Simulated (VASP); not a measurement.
# PbSe (Fm-3m) in VASP: notebook

Aim: see how the results for PbSe move with the level of theory and the settings. Levels: PBE0, r2SCANh. Tasks: single point.

All numbers are computed with VASP 6.6.1; they aren't measurements. Logs are shortened: lines on timing, memory, paths and dates and some standing lists are left out, and cuts for length are marked.

## Step 1: The cell of the first run

The structure is cubic, space group Fm-3m (No. 225). The conventional cell has a = 6.177 Å, b = 6.177 Å, c = 6.177 Å, α = 90.00°, β = 90.00°, γ = 90.00°. Within 4.1 Å of Pb (site symmetry m-3m) lie 6 Se at 3.09 Å. Within 4.1 Å of Se (site symmetry m-3m) lie 6 Pb at 3.09 Å.

## Step 2: Single point, PBE0

The input, POSCAR:

```
PbSe
1.0
    0.0000000000      3.0887022216      3.0887022216
    3.0887022216      0.0000000000      3.0887022216
    3.0887022216      3.0887022216      0.0000000000
Pb Se
1 1
Direct
    0.0000000000      0.0000000000      0.0000000000
    0.5000000000      0.5000000000      0.5000000000
```

The input, INCAR.step1:

```
SYSTEM = PbSe
PREC = Accurate
ENCUT = 520
EDIFF = 1E-5
ISMEAR = 0
SIGMA = 0.01
LREAL = .False.
LASPH = .True.
NELM = 60
ALGO = Normal
ISIF = 2
LWAVE = .True.
LCHARG = .False.
NBANDS = 17
GGA = PE
```

The input, INCAR.step2:

```
SYSTEM = PbSe
PREC = Accurate
ENCUT = 520
EDIFF = 1E-6
ISMEAR = 0
SIGMA = 0.01
LREAL = .False.
LASPH = .True.
NELM = 60
ALGO = Normal
ISIF = 2
LWAVE = .False.
LCHARG = .False.
GGA = PE
LHFCALC = .True.
AEXX = 0.25
PRECFOCK = Normal
NBANDS = 17
ISTART = 1
```

The input, KPOINTS:

```
regular mesh
0
Gamma
  6 6 6
  0 0 0
```

Potentials or basis: VASP PAW PBE potentials, release 64 (Pb_d, Se).

On the command line:

```bash
> cat potpaw_PBE.64/Pb_d/POTCAR potpaw_PBE.64/Se/POTCAR > POTCAR
> cp INCAR.step1 INCAR
> mpirun -np 1 vasp_std > vasp.out
> cp INCAR.step2 INCAR
> mpirun -np 1 vasp_std > vasp.out
```

OUTCAR:

```text
SYSTEM = PbSe
   PREC = Accurate
   ENCUT = 520
   EDIFF = 1E-6
   ISMEAR = 0
   LREAL = .False.
   LASPH = .True.
   NELM = 60
   ISIF = 2
   GGA = PE
   LHFCALC = .True.
   AEXX = 0.25
   PRECFOCK = Normal
   ISTART = 1

 ion  position               nearest neighbor table
   1  0.000  0.000  0.000-   2 3.09   2 3.09   2 3.09   2 3.09   2 3.09   2 3.09
   2  0.500  0.500  0.500-   1 3.09   1 3.09   1 3.09   1 3.09   1 3.09   1 3.09

  LATTYP: Found a face centered cubic cell.
 ALAT       =     6.1774044432

  Lattice vectors:

 A1 = (   0.0000000000,   3.0887022216,   3.0887022216)
 A2 = (   3.0887022216,   0.0000000000,   3.0887022216)
 A3 = (   3.0887022216,   3.0887022216,   0.0000000000)

Analysis of symmetry for initial positions (statically):
=====================================================================
 Subroutine PRICEL returns:
 Original cell was already a primitive cell.

 Routine SETGRP: Setting up the symmetry group for a
 face centered cubic supercell.

 Subroutine GETGRP returns: Found 48 space group operations
 (whereof 48 operations were pure point group operations)
 out of a pool of 48 trial point group operations.

The static configuration has the point symmetry O_h .

Analysis of symmetry for dynamics (positions and initial velocities):
=====================================================================
 Subroutine PRICEL returns:
 Original cell was already a primitive cell.

 Routine SETGRP: Setting up the symmetry group for a
 face centered cubic supercell.

 Subroutine GETGRP returns: Found 48 space group operations
 (whereof 48 operations were pure point group operations)
 out of a pool of 48 trial point group operations.

The dynamic configuration has the point symmetry O_h .

 Subroutine INISYM returns: Found 48 space group operations
 (whereof 48 operations are pure point group operations),
 and found     1 'primitive' translations

----------------------------------------------------------------------------------------

                                     Primitive cell

  volume of cell :      58.9329

  direct lattice vectors                    reciprocal lattice vectors
     0.000000000  3.088702222  3.088702222    -0.161880286  0.161880286  0.161880286
     3.088702222  0.000000000  3.088702222     0.161880286 -0.161880286  0.161880286
     3.088702222  3.088702222  0.000000000     0.161880286  0.161880286 -0.161880286

  length of vectors
     4.368084572  4.368084572  4.368084572     0.280384881  0.280384881  0.280384881

  position of ions in fractional coordinates (direct lattice)
     0.000000000  0.000000000  0.000000000
     0.500000000  0.500000000  0.500000000

  ion indices of the primitive-cell ions
   primitive index   ion index
                 1           1
                 2           2

----------------------------------------------------------------------------------------

 KPOINTS: regular mesh

Automatic generation of k-mesh.
 Grid dimensions read from file:
 generate k-points for:    6    6    6

 Generating k-lattice:

  Cartesian coordinates                     Fractional coordinates (reciprocal lattice)
    -0.026980048  0.026980048  0.026980048     0.166666667  0.000000000  0.000000000
     0.026980048 -0.026980048  0.026980048     0.000000000  0.166666667  0.000000000
     0.026980048  0.026980048 -0.026980048     0.000000000  0.000000000  0.166666667

  Length of vectors
     0.046730813  0.046730813  0.046730813

  Shift w.r.t. Gamma in fractional coordinates (k-lattice)
     0.000000000  0.000000000  0.000000000

 Subroutine IBZKPT returns following result:
 ===========================================

 Found     16 irreducible k-points:

 Following reciprocal coordinates:
            Coordinates               Weight
  0.000000  0.000000  0.000000      1.000000
  0.166667  0.000000  0.000000      8.000000
  0.333333  0.000000  0.000000      8.000000
  0.500000  0.000000  0.000000      4.000000
  0.166667  0.166667  0.000000      6.000000
  0.333333  0.166667  0.000000     24.000000
[... 8 lines left out ...]
 -0.333333  0.333333  0.166667     24.000000
 -0.333333  0.500000  0.166667     12.000000
   k-points           NKPTS =     16   k-points in BZ     NKDIM =    216   number of bands    NBANDS=     17
   number of dos      NEDOS =    301   number of ions     NIONS =      2
   total plane-waves  NPLWV =  32768
   dimension x,y,z NGX =    32 NGY =   32 NGZ =   32
   dimension x,y,z NGXF=    64 NGYF=   64 NGZF=   64
   ions per type =               1   1
   NGX,Y,Z   is equivalent  to a cutoff of  12.18, 12.18, 12.18 a.u.
   NGXF,Y,Z  is equivalent  to a cutoff of  24.36, 24.36, 24.36 a.u.
 SYSTEM =  PbSe
   PREC   = accura    normal or accurate (medium, high low for compatibility)
   ISTART =      1    job   : 0-new  1-cont  2-samecut
   ICHARG =      0    charge: 1-file 2-atom 10-const
   ISPIN  =      1    spin polarized calculation?
   LNONCOLLINEAR =      F non collinear calculations
   LSORBIT =      F    spin-orbit coupling
   LASPH  =      T    aspherical Exc in radial PAW
   ENCUT  =  520.0 eV  38.22 Ry    6.18 a.u.   8.12  8.12  8.12*2*pi/ulx,y,z
   NELM   =     60;   NELMIN=  2; NELMDL=  0     # of ELM steps
   EDIFF  = 0.1E-05   stopping-criterion for ELM
   LREAL  =      F    real-space projection
   EDIFFG = 0.1E-04   stopping-criterion for IOM
   NSW    =      0    number of steps for IOM
   IBRION =     -1    ionic relax: 0-MD 1-quasi-New 2-CG
   NFREE  =      0    steps in history (QN), initial steepest desc. (CG)
   ISIF   =      2    stress and relaxation
   ISYM   =      3    0-nonsym 1-usesym 2-fastsym
   POTIM  = 0.5000    time-step for ionic-motion
   TEBEG  =    0.0;   TEEND  =   0.0 temperature during run
   PSTRESS=    0.0 pullay stress
   NELECT =      20.0000    total number of electrons
   NUPDOWN=      -1.0000    fix difference up-down
   EMIN   =  10.00;   EMAX   =-10.00  energy-range for DOS
   EFERMI =   0.00;   METHOD = LEGACY
   ISMEAR =     0;   SIGMA  =   0.01  broadening in eV -4-tet -1-fermi 0-gaus
   EFERMI_NEDOS =   21; number of points for ismear=-14 and -15
   IALGO  =     38    algorithm
   IMIX   =      1    mixing-type and parameters
     AMIX     =   0.40;   BMIX     =  1.00
     AMIX_MAG =   1.60;   BMIX_MAG =  1.00
  volume/ion in A,a.u.               =      29.47       198.85
  Fermi-wavevector in a.u.,A,eV,Ry     =   1.141911  2.157898 17.741452  1.303960
  Thomas-Fermi vector in A             =   2.278610
   LORBIT       =      0    0 simple, 1 ext, 2 COOP (PROOUT), +10 PAW based schemes
   GGA     = PE    functional components
   LHFCALC =     T    Hartree Fock is set to
   PRECFOCK=normal    Normal, Fast or Accurate (Low or Medium for compatibility)
   ENCUT4O =  -1.0   cutoff for four orbital integrals eV
   NKREDX  =     1    reduce k-point grid by
   NKREDY  =     1    reduce k-point grid by
   NKREDZ  =     1    reduce k-point grid by
   AEXX    =    0.2500 exact exchange contribution
   HFSCREEN=    0.0000 screening length (either q_TF or 0.3 A-1)
   HFSCREENC=   0.0000 screening length for correlation (either q_TF or 0.3 A-1)
   ENCUTFOCK=  -1.0 apply spherical cutoff to Coloumb kernel
   IVDW    =     0    specifies the selected vdW correction
   LEPSILON=     F    determine dielectric tensor
   LRPA    =     F    only Hartree local field effects (RPA)
 non-spin polarized calculation
 Gauss-broadening in eV      SIGMA  =   0.01
  energy-cutoff  :      520.00
  volume of cell :       58.93
 maximum number of plane-waves:      1600
  NGX = 28; NGY = 28; NGZ = 28

 number of electron      19.9999993 magnetization

 Free energy of the ion-electron system (eV)
  ---------------------------------------------------
  ext. energy  EPLUGINS =         0.00000000
  ---------------------------------------------------
  free energy    TOTEN  =       -10.74340914 eV

  energy without entropy =      -10.74340914  energy(sigma->0) =      -10.74340914

 E-fermi :   4.2292     XC(G=0):  -7.4450

 val. band max:        4.1244344204   @ k =   0.5000   0.0000   0.0000
 cond. band min:       5.5134632065   @ k =   0.5000   0.0000   0.0000
 fundamental gap:      1.3890287860
 Fermi energy:         4.2291645737

 k-point     1 :       0.0000    0.0000    0.0000
  band No.  band energies     occupation
      1     -14.5584      2.00000
      2     -14.5584      2.00000
      3     -14.5533      2.00000
      4     -14.5533      2.00000
      5     -14.5533      2.00000
      6     -10.7651      2.00000
[... 9 lines left out ...]
     16      12.0199      0.00000
     17      13.7353      0.00000

 k-point     2 :       0.1667    0.0000    0.0000
  band No.  band energies     occupation
      1     -14.5641      2.00000
      2     -14.5641      2.00000
      3     -14.5525      2.00000
      4     -14.5465      2.00000
      5     -14.5465      2.00000
      6     -10.5465      2.00000
[... 9 lines left out ...]
     16      12.6317      0.00000
     17      15.4282      0.00000

 k-point     3 :       0.3333    0.0000    0.0000
  band No.  band energies     occupation
      1     -14.5768      2.00000
      2     -14.5768      2.00000
      3     -14.5515      2.00000
      4     -14.5320      2.00000
      5     -14.5320      2.00000
      6     -10.0076      2.00000
[... 9 lines left out ...]
     16      14.1662      0.00000
     17      17.4306      0.00000

 k-point     4 :       0.5000    0.0000    0.0000
  band No.  band energies     occupation
      1     -14.5832      2.00000
      2     -14.5832      2.00000
      3     -14.5511      2.00000
      4     -14.5247      2.00000
      5     -14.5247      2.00000
      6      -9.6501      2.00000
[... 9 lines left out ...]
     16      15.8929      0.00000
     17      15.8929      0.00000

 k-point     5 :       0.1667    0.1667    0.0000
  band No.  band energies     occupation
      1     -14.5779      2.00000
      2     -14.5574      2.00000
      3     -14.5542      2.00000
      4     -14.5438      2.00000
      5     -14.5438      2.00000
      6     -10.4692      2.00000
[... 9 lines left out ...]
     16      13.7188      0.00000
     17      14.4488      0.00000

 k-point     6 :       0.3333    0.1667    0.0000
  band No.  band energies     occupation
      1     -14.5982      2.00000
      2     -14.5602      2.00000
      3     -14.5564      2.00000
      4     -14.5354      2.00000
      5     -14.5299      2.00000
      6     -10.0254      2.00000
[... 9 lines left out ...]
     16      15.1044      0.00000
     17      16.4934      0.00000

 k-point     7 :       0.5000    0.1667    0.0000
  band No.  band energies     occupation
      1     -14.6048      2.00000
      2     -14.5720      2.00000
      3     -14.5491      2.00000
      4     -14.5315      2.00000
      5     -14.5228      2.00000
      6      -9.5655      2.00000
[... 9 lines left out ...]
     16      16.1269      0.00000
     17      16.4424      0.00000

 k-point     8 :      -0.3333    0.1667    0.0000
  band No.  band energies     occupation
      1     -14.5921      2.00000
      2     -14.5773      2.00000
      3     -14.5466      2.00000
      4     -14.5314      2.00000
      5     -14.5303      2.00000
      6      -9.6884      2.00000
[... 9 lines left out ...]
     16      15.3227      0.00000
     17      16.7558      0.00000
[... 43 lines left out ...]
      1     -14.6532      2.00000
      2     -14.5619      2.00000
      3     -14.5508      2.00000
      4     -14.5214      2.00000
      5     -14.5178      2.00000
      6      -9.3782      2.00000
[... 9 lines left out ...]
     16      16.9281      0.00000
     17      17.6315      0.00000

 k-point    12 :      -0.3333    0.3333    0.0000
  band No.  band energies     occupation
      1     -14.6293      2.00000
      2     -14.5646      2.00000
      3     -14.5470      2.00000
      4     -14.5316      2.00000
      5     -14.5229      2.00000
      6      -9.3503      2.00000
[... 9 lines left out ...]
     16      15.0868      0.00000
     17      17.2068      0.00000

 k-point    13 :       0.5000    0.5000    0.0000
  band No.  band energies     occupation
      1     -14.6780      2.00000
      2     -14.5696      2.00000
      3     -14.5416      2.00000
      4     -14.5137      2.00000
      5     -14.5137      2.00000
      6      -9.2739      2.00000
[... 9 lines left out ...]
     16      17.2146      0.00000
     17      18.4341      0.00000

 k-point    14 :       0.5000    0.3333    0.1667
  band No.  band energies     occupation
      1     -14.6206      2.00000
      2     -14.5624      2.00000
      3     -14.5538      2.00000
      4     -14.5292      2.00000
      5     -14.5245      2.00000
      6      -9.5999      2.00000
[... 9 lines left out ...]
     16      15.9199      0.00000
     17      16.2394      0.00000

 k-point    15 :      -0.3333    0.3333    0.1667
  band No.  band energies     occupation
      1     -14.6285      2.00000
      2     -14.5665      2.00000
      3     -14.5427      2.00000
      4     -14.5390      2.00000
      5     -14.5187      2.00000
      6      -9.3501      2.00000
[... 9 lines left out ...]
     16      17.1225      0.00000
     17      17.1245      0.00000

 k-point    16 :      -0.3333    0.5000    0.1667
  band No.  band energies     occupation
      1     -14.6541      2.00000
      2     -14.5562      2.00000
      3     -14.5551      2.00000
      4     -14.5283      2.00000
      5     -14.5137      2.00000
      6      -9.2506      2.00000
[... 9 lines left out ...]
     16      17.3394      0.00000
     17      18.4586      0.00000

------------------------ aborting loop because EDIFF is reached ----------------------------------------

  FORCE on cell =-STRESS in cart. coord.  units (eV):
  Direction    XX          YY          ZZ          XY          YZ          ZX
  --------------------------------------------------------------------------------------
  -------------------------------------------------------------------------------------
  Total       -0.1022638     -0.1022638     -0.1022638      0.0000000     -0.0000000      0.0000000
  in kB       -2.7801886     -2.7801886     -2.7801886      0.0000000     -0.0000000      0.0000000
  external PRESSURE =      -2.7801886 kB  Pullay stress =       0.0000000 kB

 VOLUME and BASIS-vectors are now :
 -----------------------------------------------------------------------------
  energy-cutoff  :      520.00
  volume of cell :       58.93
      direct lattice vectors                 reciprocal lattice vectors
     0.000000000  3.088702222  3.088702222    -0.161880286  0.161880286  0.161880286
     3.088702222  0.000000000  3.088702222     0.161880286 -0.161880286  0.161880286
     3.088702222  3.088702222  0.000000000     0.161880286  0.161880286 -0.161880286

 POSITION                                       TOTAL-FORCE (eV/Angst)
 -----------------------------------------------------------------------------------
      0.00000      0.00000      0.00000        -0.000000     -0.000000     -0.000000
      3.08870      3.08870      3.08870         0.000000      0.000000      0.000000
 -----------------------------------------------------------------------------------
    total drift:                               -0.000000     -0.000000     -0.000000

  FREE ENERGIE OF THE ION-ELECTRON SYSTEM (eV)
  ---------------------------------------------------
  free  energy   TOTEN  =       -10.7434091446 eV

  energy  without entropy=      -10.7434091446  energy(sigma->0) =      -10.74340914
```

Wall time 39 min (1 thread of Intel Xeon 6975P-C (Granite Rapids), shared host); peak memory 0.22 GiB.

What came out:

- Free energy: -10.7434 eV
- Pressure: -0.3 GPa
- Band gap on the k mesh: 1.39 eV

Caveat: the PAW data sets were made with another functional, which shifts forces and pressure a little; spin-orbit coupling is left out, which moves the levels of the heavy elements. A k mesh can miss the band edges.

## Step 3: Single point, r2SCANh

POSCAR is that of step 2.

The input, INCAR.step1:

```
PREC     = Accurate       # precision mode
ENCUT    = 520            # plane-wave cutoff, eV
EDIFF    = 1E-5           # SCF threshold, eV
ISMEAR   = 0              # smearing method
SIGMA    = 0.01           # smearing width, eV
LREAL    = False          # projectors in reciprocal space
LASPH    = True           # aspherical terms in the spheres
NELM     = 60             # most SCF steps
ALGO     = Normal         # electronic algorithm
ISIF     = 2              # what is computed and relaxed
LWAVE    = True           # write WAVECAR
LCHARG   = False          # write CHGCAR
NBANDS   = 17             # bands
GGA      = PE             # functional
```

The input, INCAR.step2:

```
PREC     = Accurate       # precision mode
ENCUT    = 520            # plane-wave cutoff, eV
EDIFF    = 1E-6           # SCF threshold, eV
ISMEAR   = 0              # smearing method
SIGMA    = 0.01           # smearing width, eV
LREAL    = False          # projectors in reciprocal space
LASPH    = True           # aspherical terms in the spheres
NELM     = 60             # most SCF steps
ALGO     = Normal         # electronic algorithm
ISIF     = 2              # what is computed and relaxed
LWAVE    = False          # write WAVECAR
LCHARG   = False          # write CHGCAR
METAGGA  = R2SCAN         # meta-GGA
LHFCALC  = True           # exact exchange
AEXX     = 0.1            # exact-exchange fraction
LMIXTAU  = True         
PRECFOCK = Normal       
NBANDS   = 17             # bands
ISTART   = 1
```

The input, KPOINTS:

```
Automatic mesh
0
Gamma
  6 6 6
```

Potentials or basis: VASP PAW PBE potentials, release 64 (Pb_d, Se).

On the command line:

```bash
> cat potpaw_PBE.64/Pb_d/POTCAR potpaw_PBE.64/Se/POTCAR > POTCAR
> cp INCAR.step1 INCAR
> mpirun -np 1 vasp_std > vasp.out
> cp INCAR.step2 INCAR
> mpirun -np 1 vasp_std > vasp.out
```

It took 43 min on 1 thread of Intel Xeon 6975P-C (Granite Rapids), shared host; peak memory 0.23 GiB.

The run converged. Its results:

```
Free energy            : -66.7703 eV
Pressure               : -0.3 GPa
Band gap on the k mesh : 1.03 eV
```

Levels at points of the mesh, in eV from the valence-band top:
```tsv
k point	band 8	band 9	band 10	band 11	band 12	band 13
(0.00, 0.00, 0.00)	-2.01	-2.01	-2.01	5.53	5.53	5.53
(0.50, 0.00, 0.00)	-1.58	-1.58	0.00	1.03	2.40	2.40
(0.50, 0.50, 0.00)	-5.16	-3.38	-3.38	4.56	6.47	6.47
```

Caveat: the PAW data sets were made with another functional, which shifts forces and pressure a little; spin-orbit coupling is left out, which moves the levels of the heavy elements. A k mesh can miss the band edges.
